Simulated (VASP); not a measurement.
Write the native input for VASP 6.6.1 that does the following.

```
Task                   : single point
Functional             : r2SCAN
Potentials or basis    : VASP PAW PBE potentials, release 64 (Be)
Cutoff                 : 520 eV
k mesh                 : 16 × 16 × 9
Occupations            : fermi-dirac, width 1 eV
Spin                   : no spin polarisation
Dipole correction      : no
Further INCAR settings : ALGO = Normal; EDIFF = 1e-06; NBANDS = 9
```

Be:

```
Be
1.0
     2.26460    0.00000    0.00000
    -1.13230    1.96120    0.00000
     0.00000    0.00000    3.56126
Be
2
Direct
  0.33333 0.66667 0.25000
  0.66667 0.33333 0.75000
```

One way to write it, as run:

POSCAR

```
Be
1.0
    2.2645998697      0.0000000000      0.0000000000
   -1.1322999349      1.9612010165      0.0000000000
    0.0000000000      0.0000000000      3.5612588026
Be
2
Direct
    0.3333333333      0.6666666667      0.2500000000
    0.6666666667      0.3333333333      0.7500000000
```

INCAR.step1

```
  ALGO = Normal
  EDIFF = 1E-4
  ENCUT = 520
  GGA = PE
  ISMEAR = -1
  LASPH = T
  LCHARG = F
  LREAL = F
  LWAVE = T
  NBANDS = 9
  NELM = 60
  PREC = Accurate
  SIGMA = 1.0
```

INCAR.step2

```
  ALGO = Normal
  EDIFF = 1E-6
  ENCUT = 520
  ISIF = 2
  ISMEAR = -1
  ISTART = 1
  LASPH = T
  LCHARG = T
  LELF = T
  LMIXTAU = T
  LREAL = F
  LVHAR = T
  LWAVE = F
  METAGGA = R2SCAN
  NBANDS = 9
  NELM = 60
  PREC = Accurate
  SIGMA = 1.0
```

KPOINTS

```
k-points
0
Gamma
  16 16 9
```

Potentials or basis: VASP PAW PBE potentials, release 64 (Be).

The run is started by

```sh
$ cat potpaw_PBE.64/Be/POTCAR > POTCAR
$ cp INCAR.step1 INCAR
$ mpirun -np 1 vasp_std > vasp.out
$ cp INCAR.step2 INCAR
$ mpirun -np 1 vasp_std > vasp.out
```

Results of the run:

```yaml
Pressure: 5.8 GPa
Band_gap_on_the_k_mesh: zero (bands 2 and 3 overlap by 1.70 eV)
```

Caveat: the cell stands under pressure; so wide a smearing shifts energies and pressures; the PAW data sets were made with another functional, which shifts forces and pressure a little.

It took 26 s on 1 thread of Intel Xeon 8481C, with other jobs on the host, peak memory 0.14 GiB.
